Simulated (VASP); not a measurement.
# Al8H in VASP: a series of runs

The runs below take Al8H through single point, with PBE.

All numbers are computed with VASP 6.6.1; they aren't measurements. Logs are shortened: lines on timing, memory, paths and dates and some standing lists are left out, and cuts for length are marked.

## 1. The cell of the first run

The cell holds a slab with vacuum, 18 atoms: a = 5.714 Å, b = 8.080 Å, c = 22.243 Å, α = 90.00°, β = 90.00°, γ = 90.00°.

## 2. Single point, PBE

Input file INCAR:

```
SYSTEM = Al8H
PREC = Accurate
ENCUT = 520
EDIFF = 1E-7
ISMEAR = 0
SIGMA = 0.1
LREAL = Auto
LASPH = .TRUE.
NELM = 100
ALGO = Normal
ISIF = 2
LWAVE = .FALSE.
LCHARG = .FALSE.
LDIPOL = .TRUE.
IDIPOL = 3
DIPOL = 0.5 0.5 0.291
GGA = PE
NBANDS = 40
```

Input file KPOINTS:

```
Automatic mesh
0
G
  5 4 1
  0 0 0
```

Input file POSCAR:

```
Al8H
1.0
    5.7135165837      0.0000000000      0.0000000000
    0.0000000000      8.0801326415      0.0000000000
    0.0000000000      0.0000000000     22.2432786975
Al H
16 2
Direct
    0.2500000000      0.2500000000      0.1798296040
    0.2500000000      0.7500000000      0.1798296040
    0.7500000000      0.2500000000      0.1798296040
    0.7500000000      0.7500000000      0.1798296040
    0.0000000000      0.0000000000      0.2440458181
    0.0000000000      0.5000000000      0.2440458181
    0.5000000000      0.0000000000      0.2440458181
    0.5000000000      0.5000000000      0.2440458181
    0.2500000000      0.2500000000      0.3102598702
    0.2500000000      0.7500000000      0.3102598702
    0.7500000000      0.2500000000      0.3102598702
    0.7500000000      0.7500000000      0.3102598702
    0.0000000000      0.0000000000      0.3705963860
    0.0000000000      0.5000000000      0.3705963860
    0.5000000000      0.0000000000      0.3705963860
    0.5000000000      0.5000000000      0.3705963860
    0.7500000000     -0.1383021851      0.4052135847
    0.7500000000      0.1383021851      0.4052135847
```

Potentials or basis: VASP PAW PBE potentials, release 64 (Al, H).

Launch:

```bash
cat potpaw_PBE.64/Al/POTCAR potpaw_PBE.64/H/POTCAR > POTCAR
mpirun -np 1 vasp_std > vasp.out
```

OUTCAR:

```text
SYSTEM = Al8H
   PREC = Accurate
   ENCUT = 520
   EDIFF = 1E-7
   ISMEAR = 0
   LREAL = Auto
   LASPH = .TRUE.
   NELM = 100
   ISIF = 2
   GGA = PE

 ion  position               nearest neighbor table
   1  0.250  0.250  0.180-   3 2.86   3 2.86   6 2.86   7 2.86   8 2.86   5 2.86   9 2.90
   2  0.250  0.750  0.180-   4 2.86   4 2.86   6 2.86   7 2.86   8 2.86   5 2.86  10 2.90
   3  0.750  0.250  0.180-   1 2.86   1 2.86   6 2.86   7 2.86   8 2.86   5 2.86  11 2.90
   4  0.750  0.750  0.180-   2 2.86   2 2.86   6 2.86   7 2.86   8 2.86   5 2.86  12 2.90
   5  0.000  0.000  0.244-  13 2.81   7 2.86   7 2.86   4 2.86   1 2.86   2 2.86   3 2.86  11 2.88
                            12 2.88   9 2.88  10 2.88
   6  0.000  0.500  0.244-  14 2.81   8 2.86   8 2.86   4 2.86   1 2.86   2 2.86   3 2.86  11 2.88
                            12 2.88   9 2.88  10 2.88
   7  0.500  0.000  0.244-  15 2.81   5 2.86   5 2.86   4 2.86   1 2.86   2 2.86   3 2.86  11 2.88
                            12 2.88   9 2.88  10 2.88
   8  0.500  0.500  0.244-  16 2.81   6 2.86   6 2.86   4 2.86   1 2.86   2 2.86   3 2.86  11 2.88
                            12 2.88   9 2.88  10 2.88
   9  0.250  0.250  0.310-  13 2.81  14 2.81  15 2.81  16 2.81  11 2.86  11 2.86   7 2.88   8 2.88
                             5 2.88   6 2.88   1 2.90
  10  0.250  0.750  0.310-  13 2.81  14 2.81  15 2.81  16 2.81  12 2.86  12 2.86   7 2.88   8 2.88
                             5 2.88   6 2.88   2 2.90
  11  0.750  0.250  0.310-  13 2.81  14 2.81  15 2.81  16 2.81   9 2.86   9 2.86   7 2.88   8 2.88
                             5 2.88   6 2.88   3 2.90
  12  0.750  0.750  0.310-  13 2.81  14 2.81  15 2.81  16 2.81  10 2.86  10 2.86   7 2.88   8 2.88
                             5 2.88   6 2.88   4 2.90
  13  0.000  0.000  0.371-  17 1.97  18 1.97  11 2.81  12 2.81   9 2.81  10 2.81   5 2.81  15 2.86
                            15 2.86
  14  0.000  0.500  0.371-   9 2.81  10 2.81  11 2.81  12 2.81   6 2.81  16 2.86  16 2.86
  15  0.500  0.000  0.371-  17 1.97  18 1.97  11 2.81  12 2.81   9 2.81  10 2.81   7 2.81  13 2.86
                            13 2.86
  16  0.500  0.500  0.371-   9 2.81  10 2.81  11 2.81  12 2.81   8 2.81  14 2.86  14 2.86
  17  0.750  0.862  0.405-  13 1.97  15 1.97
  18  0.750  0.138  0.405-  13 1.97  15 1.97

  LATTYP: Found a simple orthorhombic cell.
 ALAT       =     5.7135165837
 B/A-ratio  =     1.4142135624
 C/A-ratio  =     3.8930977747

  Lattice vectors:

 A1 = (   5.7135165837,   0.0000000000,   0.0000000000)
 A2 = (   0.0000000000,   8.0801326415,   0.0000000000)
 A3 = (   0.0000000000,   0.0000000000,  22.2432786975)

Analysis of symmetry for initial positions (statically):
=====================================================================
 Subroutine PRICEL returns:
 Original cell was already a primitive cell.

 Routine SETGRP: Setting up the symmetry group for a
 simple orthorhombic supercell.

 Subroutine GETGRP returns: Found  4 space group operations
 (whereof  2 operations were pure point group operations)
 out of a pool of  8 trial point group operations.

The static configuration has the point symmetry C_1h.
 The point group associated with its full space group is C_2v.

Analysis of symmetry for dynamics (positions and initial velocities):
=====================================================================
 Subroutine PRICEL returns:
 Original cell was already a primitive cell.

 Routine SETGRP: Setting up the symmetry group for a
 simple orthorhombic supercell.

 Subroutine GETGRP returns: Found  4 space group operations
 (whereof  2 operations were pure point group operations)
 out of a pool of  8 trial point group operations.

The dynamic configuration has the point symmetry C_1h.
 The point group associated with its full space group is C_2v.

 Subroutine INISYM returns: Found  4 space group operations
 (whereof  2 operations are pure point group operations),
 and found     1 'primitive' translations

----------------------------------------------------------------------------------------

                                     Primitive cell

  volume of cell :    1026.8826

  direct lattice vectors                    reciprocal lattice vectors
     5.713516584  0.000000000  0.000000000     0.175023558  0.000000000  0.000000000
     0.000000000  8.080132642  0.000000000     0.000000000  0.123760345  0.000000000
     0.000000000  0.000000000 22.243278697     0.000000000  0.000000000  0.044957401

  length of vectors
     5.713516584  8.080132642 22.243278697     0.175023558  0.123760345  0.044957401

[... 57 lines left out ...]
     0.035004712  0.030940086  0.044957401

  Shift w.r.t. Gamma in fractional coordinates (k-lattice)
     0.000000000  0.000000000  0.000000000

 Subroutine IBZKPT returns following result:
 ===========================================

 Found      9 irreducible k-points:

 Following reciprocal coordinates:
            Coordinates               Weight
  0.000000  0.000000  0.000000      1.000000
  0.200000  0.000000  0.000000      2.000000
  0.400000  0.000000  0.000000      2.000000
  0.000000  0.250000  0.000000      2.000000
  0.200000  0.250000  0.000000      4.000000
  0.400000  0.250000  0.000000      4.000000
  0.000000  0.500000  0.000000      1.000000
  0.200000  0.500000  0.000000      2.000000
  0.400000  0.500000  0.000000      2.000000
   k-points           NKPTS =      9   k-points in BZ     NKDIM =      9   number of bands    NBANDS=     40
   number of dos      NEDOS =    301   number of ions     NIONS =     18
   total plane-waves  NPLWV = 423360
   dimension x,y,z NGX =    42 NGY =   60 NGZ =  168
   dimension x,y,z NGXF=    84 NGYF=  120 NGZF=  336
   ions per type =              16   2
   NGX,Y,Z   is equivalent  to a cutoff of  12.22, 12.34, 12.56 a.u.
   NGXF,Y,Z  is equivalent  to a cutoff of  24.44, 24.69, 25.11 a.u.
 SYSTEM =  Al8H
   PREC   = accura    normal or accurate (medium, high low for compatibility)
   ISTART =      0    job   : 0-new  1-cont  2-samecut
   ICHARG =      2    charge: 1-file 2-atom 10-const
   ISPIN  =      1    spin polarized calculation?
   LNONCOLLINEAR =      F non collinear calculations
   LSORBIT =      F    spin-orbit coupling
   LASPH  =      T    aspherical Exc in radial PAW
   ENCUT  =  520.0 eV  38.22 Ry    6.18 a.u.  10.62 15.02 41.36*2*pi/ulx,y,z
   NELM   =    100;   NELMIN=  2; NELMDL= -5     # of ELM steps
   EDIFF  = 0.1E-06   stopping-criterion for ELM
   LREAL  =      T    real-space projection
   EDIFFG = 0.1E-05   stopping-criterion for IOM
   NSW    =      0    number of steps for IOM
   IBRION =     -1    ionic relax: 0-MD 1-quasi-New 2-CG
   NFREE  =      0    steps in history (QN), initial steepest desc. (CG)
   ISIF   =      2    stress and relaxation
   ISYM   =      2    0-nonsym 1-usesym 2-fastsym
   POTIM  = 0.5000    time-step for ionic-motion
   TEBEG  =    0.0;   TEEND  =   0.0 temperature during run
   PSTRESS=    0.0 pullay stress
   NELECT =      50.0000    total number of electrons
   NUPDOWN=      -1.0000    fix difference up-down
   EMIN   =  10.00;   EMAX   =-10.00  energy-range for DOS
   EFERMI =   0.00;   METHOD = LEGACY
   ISMEAR =     0;   SIGMA  =   0.10  broadening in eV -4-tet -1-fermi 0-gaus
   EFERMI_NEDOS =   21; number of points for ismear=-14 and -15
   IALGO  =     38    algorithm
   IMIX   =      4    mixing-type and parameters
     AMIX     =   0.40;   BMIX     =  1.00
     AMIX_MAG =   1.60;   BMIX_MAG =  1.00
  volume/ion in A,a.u.               =      57.05       384.99
  Fermi-wavevector in a.u.,A,eV,Ry     =   0.597803  1.129683  4.862288  0.357368
  Thomas-Fermi vector in A             =   1.648667
   LORBIT       =      0    0 simple, 1 ext, 2 COOP (PROOUT), +10 PAW based schemes
   GGA     = PE    functional components
   LHFCALC =     F    Hartree Fock is set to
   AEXX    =    0.0000 exact exchange contribution
   IVDW    =     0    specifies the selected vdW correction
   LEPSILON=     F    determine dielectric tensor
   LRPA    =     F    only Hartree local field effects (RPA)
 non-spin polarized calculation
 Gauss-broadening in eV      SIGMA  =   0.10
  energy-cutoff  :      520.00
  volume of cell :     1026.88
 maximum number of plane-waves:     27706
   NGX = 21   NGY = 31   NGZ = 83

 dipolmoment           0.000000      0.000000     -0.199322 electrons x Angstroem

 number of electron      49.9999999 magnetization

 dipolmoment           0.000000      0.000000      0.015295 electrons x Angstroem

 Free energy of the ion-electron system (eV)
  ---------------------------------------------------
  ext. energy  EPLUGINS =         0.00000000
  ---------------------------------------------------
  free energy    TOTEN  =       -60.55992848 eV

  energy without entropy =      -60.51336280  energy(sigma->0) =      -60.53664564

 E-fermi :  -0.8858     XC(G=0):  -3.5925

 val. band max:       -0.8962653325   @ k =   0.4000   0.0000   0.0000
 cond. band min:      -0.8619039340   @ k =   0.0000   0.2500   0.0000
 fundamental gap:      0.0343613984
 Fermi energy:        -0.8858241423

 k-point     1 :       0.0000    0.0000    0.0000
  band No.  band energies     occupation
      1     -11.2374      2.00000
      2      -9.3712      2.00000
      3      -8.9297      2.00000
      4      -8.8531      2.00000
      5      -7.3028      2.00000
      6      -6.8526      2.00000
[... 349 lines left out ...]
     36       1.7130      0.00000
     37       2.1478      0.00000
 [bands above 37 left out]

------------------------ aborting loop because EDIFF is reached ----------------------------------------

 vacuum level on the upper side and lower side of the slab       (xc-potential included)         0.012        -0.045

  FORCE on cell =-STRESS in cart. coord.  units (eV):
  Direction    XX          YY          ZZ          XY          YZ          ZX
  --------------------------------------------------------------------------------------
  -------------------------------------------------------------------------------------
  Total      -12.4303253     -2.4284017     -2.8232361      0.0000000      0.0000000      0.0000000
  in kB      -19.3942188     -3.7888754     -4.4049095      0.0000000      0.0000000      0.0000000
  external PRESSURE =      -9.1960013 kB  Pullay stress =       0.0000000 kB

 VOLUME and BASIS-vectors are now :
 -----------------------------------------------------------------------------
  energy-cutoff  :      520.00
  volume of cell :     1026.88
      direct lattice vectors                 reciprocal lattice vectors
     5.713516584  0.000000000  0.000000000     0.175023558  0.000000000  0.000000000
     0.000000000  8.080132642  0.000000000     0.000000000  0.123760345  0.000000000
     0.000000000  0.000000000 22.243278697     0.000000000  0.000000000  0.044957401

 POSITION                                       TOTAL-FORCE (eV/Angst)
 -----------------------------------------------------------------------------------
      1.42838      2.02003      4.00000         0.000000     -0.038813      0.289133
      1.42838      6.06010      4.00000         0.000000      0.038813      0.289133
      4.28514      2.02003      4.00000         0.000000     -0.005873      0.199718
      4.28514      6.06010      4.00000         0.000000      0.005873      0.199718
      0.00000      0.00000      5.42838         0.108276      0.000000     -0.125094
      0.00000      4.04007      5.42838        -0.016722      0.000000     -0.301962
[... 10 lines left out ...]
      4.28514      6.96263      9.01328         0.000000      0.202142     -0.628419
      4.28514      1.11750      9.01328         0.000000     -0.202142     -0.628419
 -----------------------------------------------------------------------------------
    total drift:                               -0.000000     -0.000000     -0.012889

  FREE ENERGIE OF THE ION-ELECTRON SYSTEM (eV)
  ---------------------------------------------------
  free  energy   TOTEN  =       -60.5599284804 eV

  energy  without entropy=      -60.5133628009  energy(sigma->0) =      -60.53664564

 vacuum level on the upper side and lower side of the slab         3.217         3.161
```

It took 17 min on 1 thread of Intel Xeon Platinum 8375C at 2.90GHz (Ice Lake), shared host; peak memory 0.89 GiB.

What came out:

```yaml
Free_energy: -60.5599 eV
Largest_force: 0.660 eV/Å
Band_gap_on_the_k_mesh: zero (bands 25 and 26 overlap by 0.40 eV)
```

Forces in eV/Å, atoms in the order of the input:
```
Al   0.000 -0.039  0.289
Al   0.000  0.039  0.289
Al   0.000 -0.006  0.200
Al   0.000  0.006  0.200
Al   0.108  0.000 -0.125
Al  -0.017  0.000 -0.302
Al  -0.108  0.000 -0.125
Al   0.017  0.000 -0.302
Al   0.000  0.019 -0.016
Al   0.000 -0.019 -0.016
Al   0.000  0.140  0.042
Al   0.000 -0.140  0.042
Al  -0.040  0.000  0.563
Al  -0.084  0.000 -0.022
Al   0.040  0.000  0.563
Al   0.084  0.000 -0.022
H    0.000  0.202 -0.628
H    0.000 -0.202 -0.628
```

## 3. Single point, PBE

Input file INCAR:

```
PREC = Accurate
ENCUT = 520
EDIFF = 1E-7
ISMEAR = 0
SIGMA = 0.1
LREAL = Auto
LASPH = True
NELM = 100
ALGO = Normal
ISIF = 2
LWAVE = False
LCHARG = False
LDIPOL = True
IDIPOL = 3
DIPOL = 0.5 0.5 0.294
GGA = PE
NBANDS = 40
```

Input file KPOINTS:

```
regular mesh
0
Gamma
  5 4 1
```

POSCAR, as its differences from that of step 2:

```diff
@@ -24,3 +24,3 @@
     0.5000000000      0.5000000000      0.3705963860
-    0.7500000000     -0.1383021851      0.4052135847
-    0.7500000000      0.1383021851      0.4052135847
+    0.7500000000     -0.1383021851      0.4339863214
+    0.7500000000      0.1383021851      0.4339863214
```

Potentials or basis: VASP PAW PBE potentials, release 64 (Al, H).

Launch:

```bash
cat potpaw_PBE.64/Al/POTCAR potpaw_PBE.64/H/POTCAR > POTCAR
mpirun -np 1 vasp_std > vasp.out
```

OUTCAR:

```text
PREC = Accurate
   ENCUT = 520
   EDIFF = 1E-7
   ISMEAR = 0
   LREAL = Auto
   LASPH = True
   NELM = 100
   ISIF = 2
   GGA = PE

 ion  position               nearest neighbor table
   1  0.250  0.250  0.180-   3 2.86   3 2.86   6 2.86   7 2.86   8 2.86   5 2.86   9 2.90
   2  0.250  0.750  0.180-   4 2.86   4 2.86   6 2.86   7 2.86   8 2.86   5 2.86  10 2.90
   3  0.750  0.250  0.180-   1 2.86   1 2.86   6 2.86   7 2.86   8 2.86   5 2.86  11 2.90
   4  0.750  0.750  0.180-   2 2.86   2 2.86   6 2.86   7 2.86   8 2.86   5 2.86  12 2.90
   5  0.000  0.000  0.244-  13 2.81   7 2.86   7 2.86   4 2.86   1 2.86   2 2.86   3 2.86  11 2.88
                            12 2.88   9 2.88  10 2.88
[... 607 lines left out ...]

 VOLUME and BASIS-vectors are now :
 -----------------------------------------------------------------------------
  energy-cutoff  :      520.00
  volume of cell :     1026.88
      direct lattice vectors                 reciprocal lattice vectors
     5.713516584  0.000000000  0.000000000     0.175023558  0.000000000  0.000000000
     0.000000000  8.080132642  0.000000000     0.000000000  0.123760345  0.000000000
     0.000000000  0.000000000 22.243278697     0.000000000  0.000000000  0.044957401

 POSITION                                       TOTAL-FORCE (eV/Angst)
 -----------------------------------------------------------------------------------
      1.42838      2.02003      4.00000        -0.000000     -0.010306      0.302660
      1.42838      6.06010      4.00000        -0.000000      0.010306      0.302660
      4.28514      2.02003      4.00000        -0.000000     -0.016728      0.194172
      4.28514      6.06010      4.00000        -0.000000      0.016728      0.194172
      0.00000      0.00000      5.42838         0.186285      0.000000     -0.253324
      0.00000      4.04007      5.42838         0.032372      0.000000     -0.289674
[... 10 lines left out ...]
      4.28514      6.96263      9.65328        -0.000000      0.192321     -1.365820
      4.28514      1.11750      9.65328        -0.000000     -0.192321     -1.365820
 -----------------------------------------------------------------------------------
    total drift:                               -0.000000     -0.000000     -0.012888

  FREE ENERGIE OF THE ION-ELECTRON SYSTEM (eV)
  ---------------------------------------------------
  free  energy   TOTEN  =       -59.1946185460 eV

  energy  without entropy=      -59.1315179551  energy(sigma->0) =      -59.16306825

 vacuum level on the upper side and lower side of the slab         3.604         2.942
```

It took 21 min on 1 thread of Intel Xeon Platinum 8375C at 2.90GHz (Ice Lake), shared host; peak memory 0.88 GiB.

What came out:

* Free energy: -59.1946 eV
* Largest force: 1.429 eV/Å
* Band gap on the k mesh: zero (bands 25 and 26 overlap by 0.46 eV)

Forces on the atoms (eV/Å):
```
Al   0.000 -0.010  0.303
Al   0.000  0.010  0.303
Al   0.000 -0.017  0.194
Al   0.000  0.017  0.194
Al   0.186  0.000 -0.253
Al   0.032  0.000 -0.290
Al  -0.186  0.000 -0.253
Al  -0.032  0.000 -0.290
Al   0.000  0.011 -0.008
Al   0.000 -0.011 -0.008
Al   0.000  0.081  0.048
Al   0.000 -0.081  0.048
Al  -0.534  0.000  1.325
Al  -0.085  0.000  0.046
Al   0.534  0.000  1.325
Al   0.085  0.000  0.046
H    0.000  0.192 -1.366
H    0.000 -0.192 -1.366
```

Levels at points of the mesh, in eV from the Fermi level:
```
           k point  band 22  band 23  band 24  band 25  band 26  band 27  band 28  band 29
(0.00, 0.00, 0.00)    -1.17    -0.74    -0.63    -0.34    -0.31    -0.11     0.38     0.47
(0.00, 0.50, 0.00)    -0.93    -0.93    -0.85    -0.50    -0.14     0.23     0.27     0.32
```

The gap in the log of VASP goes by the Fermi energy; the results here count the filled bands.